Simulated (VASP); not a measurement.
Write the native input for VASP 6.6.1 that does the following.

* Task: single point
* Functional: PBE-based screened hybrid with 100 % exact exchange
* Potentials or basis: VASP PAW PBE potentials, release 64 (Pb_d, S)
* Cutoff: 520 eV
* k mesh: 6 × 6 × 2
* Occupations: gaussian, width 0.01 eV
* Spin: no spin polarisation
* Dipole correction: no
* Grid for exact exchange (PRECFOCK): Normal
* Share of exact exchange: 1
* Further INCAR settings: ALGO = Normal; EDIFF = 1e-06; NBANDS = 28
* Screening parameter: 0.2078 1/Å

Crystal: PbS.

```
CELL_PARAMETERS angstrom
2.04292 -3.53849 0.00000
2.04292 3.53849 0.00000
0.00000 0.00000 7.46921
ATOMIC_POSITIONS crystal
Pb 0.00000 0.00000 0.48292
Pb 0.00000 0.00000 0.98292
S 0.66667 0.33333 0.69628
S 0.33333 0.66667 0.19628
```

The input as run:

POSCAR

```
PbS
1.0
    2.0429167103     -3.5384928845      0.0000000000
    2.0429167103      3.5384928845      0.0000000000
    0.0000000000      0.0000000000      7.4692080844
Pb S
2 2
Direct
   -0.0000017378      1.0000017378      0.4829158743
    1.0000017378     -0.0000017378      0.9829158743
    0.6666675205      0.3333324795      0.6962841257
    0.3333324795      0.6666675205      0.1962841257
```

INCAR.step1

```
ALGO = Normal ; EDIFF = 1E-5
ENCUT = 520 ; GGA = PE
ISIF = 2 ; ISMEAR = 0
KPAR = 4 ; LASPH = T
LREAL = F ; LWAVE = T
NBANDS = 28 ; NELM = 60
PREC = Accurate ; SIGMA = 0.01
```

INCAR.step2

```
AEXX = 1.0 ; AGGAC = 1.0
ALDAC = 1.0 ; ALGO = Normal
EDIFF = 1E-6 ; ENCUT = 520
GGA = PE ; HFSCREEN = 0.2078
ISIF = 2 ; ISMEAR = 0
ISTART = 1 ; KPAR = 4
LASPH = T ; LCHARG = T
LHFCALC = T ; LREAL = F
LVHAR = T ; LWAVE = F
NBANDS = 28 ; NELM = 60
PREC = Accurate ; PRECFOCK = Normal
SIGMA = 0.01
```

KPOINTS

```
k-points
0
Gamma
  6 6 2
```

Potentials or basis: VASP PAW PBE potentials, release 64 (Pb_d, S).

Run with:

```console
$ cat potpaw_PBE.64/Pb_d/POTCAR potpaw_PBE.64/S/POTCAR > POTCAR
$ cp INCAR.step1 INCAR
$ mpirun -np 4 vasp_std > vasp.out
$ cp INCAR.step2 INCAR
$ mpirun -np 4 vasp_std > vasp.out
```

It gave:

```json
{
  "Pressure": "-2.0 GPa",
  "Largest force": "0.303 eV/Å",
  "Band gap on the k mesh": "1.97 eV (least direct gap 2.19 eV)"
}
```

Caveat: the k points lie up to 0.42 Å⁻¹ apart; the PAW data sets were made with another functional, which shifts forces and pressure a little; spin-orbit coupling is left out, which moves the levels of the heavy elements.

Wall time 66 min on 4 MPI ranks on Intel(R) Xeon(R) Platinum 8259CL CPU @ 2.50GHz (Skylake/Cascade Lake) (shared host), peak memory 0.4 GiB a rank.
